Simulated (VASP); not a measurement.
# AcS in VASP: a series of runs

The runs below take AcS through single point, with r2SCAN.

Everything below comes from runs of VASP 6.6.1. Logs are shortened: lines on timing, memory, paths and dates and some standing lists are left out, and cuts for length are marked.

## 1. The cell of the first run

Symmetry: Imm2, No. 44, orthorhombic system. Conventional cell: a = 4.742 Å, b = 4.838 Å, c = 6.774 Å, α = 90.00°, β = 90.00°, γ = 90.00°. Within 3.8 Å of Ac (site symmetry mm2) lie 4 S at 2.91 to 2.95 Å. Within 3.8 Å of S (site symmetry mm2) lie 4 Ac at 2.91 to 2.95 Å.

## 2. Single point, r2SCAN

File POSCAR:

```
AcS
1.0
    0.0338690497      3.3869049684      3.3869049684
    3.3869049684      0.0338690497      3.3869049684
    3.4207740181      3.4207740181      0.0000000000
Ac S
1 1
Direct
    0.0000000000      0.0000000000      0.0000000000
    0.2500000000      0.2500000000      0.2500000000
```

File INCAR.step1:

```
PREC = Accurate
ENCUT = 520
ISMEAR = 0
SIGMA = 0.05
LREAL = F
LASPH = T
NELM = 100
NBANDS = 16
GGA = PE
ALGO = Normal
EDIFF = 1E-4
LWAVE = T
LCHARG = F
```

File INCAR.step2:

```
PREC = Accurate
ENCUT = 520
EDIFF = 1E-6
ISMEAR = 0
SIGMA = 0.05
LREAL = F
LASPH = T
NELM = 100
ALGO = Normal
ISIF = 2
LWAVE = F
LCHARG = F
METAGGA = R2SCAN
LMIXTAU = T
NBANDS = 16
ISTART = 1
```

File KPOINTS:

```
regular mesh
0
Gamma
  10 10 10
```

Potentials or basis: VASP PAW PBE potentials, release 64 (Ac, S).

On the command line:

```
cat potpaw_PBE.64/Ac/POTCAR potpaw_PBE.64/S/POTCAR > POTCAR
cp INCAR.step1 INCAR
mpirun -np 1 vasp_std > vasp.out
cp INCAR.step2 INCAR
mpirun -np 1 vasp_std > vasp.out
```

OUTCAR:

```text
PREC = Accurate
   ENCUT = 520
   EDIFF = 1E-6
   ISMEAR = 0
   LREAL = F
   LASPH = T
   NELM = 100
   ISIF = 2
   METAGGA = R2SCAN
   ISTART = 1

 ion  position               nearest neighbor table
   1  0.000  0.000  0.000-   2 2.91   2 2.91   2 2.95   2 2.95
   2  0.250  0.250  0.250-   1 2.91   1 2.91   1 2.95   1 2.95

  LATTYP: Found a body centered orthorhombic cell.
 ALAT       =     4.7419088713
 B/A-ratio  =     1.0202020202
 C/A-ratio  =     1.4284985479

  Lattice vectors:

 A1 = (   3.3869049684,   0.0338690497,  -3.3869049684)
 A2 = (  -3.3869049684,  -0.0338690497,  -3.3869049684)
 A3 = (   0.0338690497,   3.3869049684,   3.3869049684)

Analysis of symmetry for initial positions (statically):
=====================================================================
 Subroutine PRICEL returns:
 Original cell was already a primitive cell.

 Routine SETGRP: Setting up the symmetry group for a
 body centered orthorhombic supercell.

 Subroutine GETGRP returns: Found  4 space group operations
 (whereof  4 operations were pure point group operations)
 out of a pool of  8 trial point group operations.

The static configuration has the point symmetry C_2v.

Analysis of symmetry for dynamics (positions and initial velocities):
=====================================================================
 Subroutine PRICEL returns:
 Original cell was already a primitive cell.

 Routine SETGRP: Setting up the symmetry group for a
 body centered orthorhombic supercell.

 Subroutine GETGRP returns: Found  4 space group operations
 (whereof  4 operations were pure point group operations)
 out of a pool of  8 trial point group operations.

The dynamic configuration has the point symmetry C_2v.

 Subroutine INISYM returns: Found  4 space group operations
 (whereof  4 operations are pure point group operations),
 and found     1 'primitive' translations

----------------------------------------------------------------------------------------

                                     Primitive cell

  volume of cell :      77.6955

  direct lattice vectors                    reciprocal lattice vectors
     0.033869050  3.386904968  3.386904968    -0.149118593  0.149118593  0.147627408
     3.386904968  0.033869050  3.386904968     0.149118593 -0.149118593  0.147627408
[... 78 lines left out ...]
   ICHARG =      0    charge: 1-file 2-atom 10-const
   ISPIN  =      1    spin polarized calculation?
   LNONCOLLINEAR =      F non collinear calculations
   LSORBIT =      F    spin-orbit coupling
   LASPH  =      T    aspherical Exc in radial PAW
   ENCUT  =  520.0 eV  38.22 Ry    6.18 a.u.   8.91  8.91  8.99*2*pi/ulx,y,z
   NELM   =    100;   NELMIN=  2; NELMDL=  0     # of ELM steps
   EDIFF  = 0.1E-05   stopping-criterion for ELM
   LREAL  =      F    real-space projection
   EDIFFG = 0.1E-04   stopping-criterion for IOM
   NSW    =      0    number of steps for IOM
   IBRION =     -1    ionic relax: 0-MD 1-quasi-New 2-CG
   NFREE  =      0    steps in history (QN), initial steepest desc. (CG)
   ISIF   =      2    stress and relaxation
   ISYM   =      2    0-nonsym 1-usesym 2-fastsym
   POTIM  = 0.5000    time-step for ionic-motion
   TEBEG  =    0.0;   TEEND  =   0.0 temperature during run
   PSTRESS=    0.0 pullay stress
   NELECT =      17.0000    total number of electrons
   NUPDOWN=      -1.0000    fix difference up-down
   EMIN   =  10.00;   EMAX   =-10.00  energy-range for DOS
[... 5 lines left out ...]
     AMIX     =   0.40;   BMIX     =  1.00
     AMIX_MAG =   1.60;   BMIX_MAG =  1.00
  volume/ion in A,a.u.               =      38.85       262.16
  Fermi-wavevector in a.u.,A,eV,Ry     =   0.986490  1.864195 13.240675  0.973162
  Thomas-Fermi vector in A             =   2.117874
   LORBIT       =      0    0 simple, 1 ext, 2 COOP (PROOUT), +10 PAW based schemes
   METAGGA = R2SCAN    functional components
   LHFCALC =     F    Hartree Fock is set to
   AEXX    =    0.0000 exact exchange contribution
   IVDW    =     0    specifies the selected vdW correction
   LEPSILON=     F    determine dielectric tensor
   LRPA    =     F    only Hartree local field effects (RPA)
 non-spin polarized calculation
 Gauss-broadening in eV      SIGMA  =   0.05
  energy-cutoff  :      520.00
  volume of cell :       77.70
 maximum number of plane-waves:      2114
   NGX = 17   NGY = 17   NGZ = 17

 number of electron      17.0000001 magnetization

 Free energy of the ion-electron system (eV)
  ---------------------------------------------------
  ext. energy  EPLUGINS =         0.00000000
  ---------------------------------------------------
  free energy    TOTEN  =       -80.21516978 eV

  energy without entropy =      -80.21287526  energy(sigma->0) =      -80.21402252

 E-fermi :   5.1916     XC(G=0):  -8.8523

 val. band max:        5.1776417964   @ k =  -0.2000   0.3000   0.2000
 cond. band min:       5.2152779913   @ k =  -0.1000   0.3000   0.2000
 fundamental gap:      0.0376361949
 Fermi energy:         5.1916268208

 k-point     1 :       0.0000    0.0000    0.0000
  band No.  band energies     occupation
      1     -32.1122      2.00000
      2     -11.3917      2.00000
      3     -11.3897      2.00000
      4     -11.3879      2.00000
      5      -9.3074      2.00000
      6       0.3203      2.00000
[... 433 lines left out ...]
      3     -11.5165      2.00000
      4     -11.5037      2.00000
      5      -8.3410      2.00000
      6      -0.0869      2.00000
[... 8 lines left out ...]
     15       9.5523      0.00000
     16       9.6562      0.00000

 [... further k-points ...]

------------------------ aborting loop because EDIFF is reached ----------------------------------------

  FORCE on cell =-STRESS in cart. coord.  units (eV):
  Direction    XX          YY          ZZ          XY          YZ          ZX
  --------------------------------------------------------------------------------------
  -------------------------------------------------------------------------------------
  Total       -0.0240707     -0.0240707     -0.0229352     -0.3339412      0.0000000      0.0000000
  in kB       -0.4963674     -0.4963674     -0.4729528     -6.8862842      0.0000000      0.0000000
  external PRESSURE =      -0.4885625 kB  Pullay stress =       0.0000000 kB

 VOLUME and BASIS-vectors are now :
 -----------------------------------------------------------------------------
  energy-cutoff  :      520.00
  volume of cell :       77.70
      direct lattice vectors                 reciprocal lattice vectors
     0.033869050  3.386904968  3.386904968    -0.149118593  0.149118593  0.147627408
     3.386904968  0.033869050  3.386904968     0.149118593 -0.149118593  0.147627408
     3.420774018  3.420774018  0.000000000     0.146165750  0.146165750 -0.147627408

 POSITION                                       TOTAL-FORCE (eV/Angst)
 -----------------------------------------------------------------------------------
      0.00000      0.00000      0.00000         0.000000      0.000000      0.141220
      1.71039      1.71039      1.69345        -0.000000     -0.000000     -0.141220
 -----------------------------------------------------------------------------------
    total drift:                               -0.000000     -0.000000     -0.000195

  FREE ENERGIE OF THE ION-ELECTRON SYSTEM (eV)
  ---------------------------------------------------
  free  energy   TOTEN  =       -80.2151697776 eV

  energy  without entropy=      -80.2128752649  energy(sigma->0) =      -80.21402252
```

It took 31 min on 1 thread of AMD EPYC 7R43 (Zen 3), shared host; peak memory 0.37 GiB.

What came out:

* Free energy: -80.2152 eV
* Pressure: 0.0 GPa
* Largest force: 0.141 eV/Å
* Band gap on the k mesh: zero (an odd number of electrons rules out a gap without spin polarisation)

Forces on the atoms (eV/Å):
```
Ac   0.000  0.000  0.141
S    0.000  0.000 -0.141
```

Caveat: the PAW data sets were made with another functional, which shifts forces and pressure a little; spin-orbit coupling is left out, which moves the levels of the heavy elements; an odd number of electrons without spin polarisation forces a metal; a magnetic or distorted state may lie lower.

## 3. Single point, r2SCAN (38.85 Å³/atom)

File POSCAR:

```
AcS
1.0
    0.0000000000      3.3869049684      3.3869049684
    3.3869049684      0.0000000000      3.3869049684
    3.3869049684      3.3869049684      0.0000000000
Ac S
1 1
Direct
    0.0000000000      0.0000000000      0.0000000000
    0.2500000000      0.2500000000      0.2500000000
```

File INCAR.step1:

```
SYSTEM = AcS
PREC     = Accurate       ! precision mode
ENCUT    = 520            ! plane-wave cutoff, eV
ISMEAR   = 0              ! smearing method
SIGMA    = 0.05           ! smearing width, eV
LREAL    = .FALSE.        ! projectors in reciprocal space
LASPH    = .TRUE.         ! aspherical terms in the spheres
NELM     = 100            ! most SCF steps
NBANDS   = 16             ! bands
GGA      = PE             ! functional
ALGO     = Normal         ! electronic algorithm
EDIFF    = 1E-4           ! SCF threshold, eV
LWAVE    = .TRUE.         ! write WAVECAR
LCHARG   = .FALSE.        ! write CHGCAR
```

File INCAR.step2:

```
SYSTEM = AcS
PREC     = Accurate       ! precision mode
ENCUT    = 520            ! plane-wave cutoff, eV
EDIFF    = 1E-6           ! SCF threshold, eV
ISMEAR   = 0              ! smearing method
SIGMA    = 0.05           ! smearing width, eV
LREAL    = .FALSE.        ! projectors in reciprocal space
LASPH    = .TRUE.         ! aspherical terms in the spheres
NELM     = 100            ! most SCF steps
ALGO     = Normal         ! electronic algorithm
ISIF     = 2              ! what is computed and relaxed
LWAVE    = .FALSE.        ! write WAVECAR
LCHARG   = .FALSE.        ! write CHGCAR
METAGGA  = R2SCAN         ! meta-GGA
LMIXTAU  = .TRUE.       
NBANDS   = 16             ! bands
ISTART   = 1
```

File KPOINTS:

```
regular mesh
0
G
  10 10 10
  0 0 0
```

Potentials or basis: VASP PAW PBE potentials, release 64 (Ac, S).

On the command line:

```
cat potpaw_PBE.64/Ac/POTCAR potpaw_PBE.64/S/POTCAR > POTCAR
cp INCAR.step1 INCAR
mpirun -np 1 vasp_std > vasp.out
cp INCAR.step2 INCAR
mpirun -np 1 vasp_std > vasp.out
```

Run time: 6.9 min. Hardware: 1 thread of AMD EPYC 7R43 (Zen 3), shared host; peak memory 0.23 GiB.

Results (log left out):

| Quantity | Value |
| --- | --- |
| Free energy | -80.2185 eV |
| Pressure | -0.1 GPa |
| Band gap on the k mesh | zero (an odd number of electrons rules out a gap without spin polarisation) |

Levels at points of the mesh, in eV from the Fermi level:
```csv
k point,band 7,band 8,band 9,band 10,band 11,band 12
"(0.00, 0.00, 0.00)",-4.85,-4.85,-1.17,1.82,1.82,3.15
"(0.50, 0.00, 0.00)",-4.49,-4.49,0.62,1.75,1.91,1.91
"(0.50, 0.50, 0.00)",-3.87,-3.87,-0.30,1.01,3.00,3.00
```

Caveat: the PAW data sets were made with another functional, which shifts forces and pressure a little; spin-orbit coupling is left out, which moves the levels of the heavy elements; an odd number of electrons without spin polarisation forces a metal; a magnetic or distorted state may lie lower.

The gap in the log of VASP goes by the Fermi energy; the results here count the filled bands.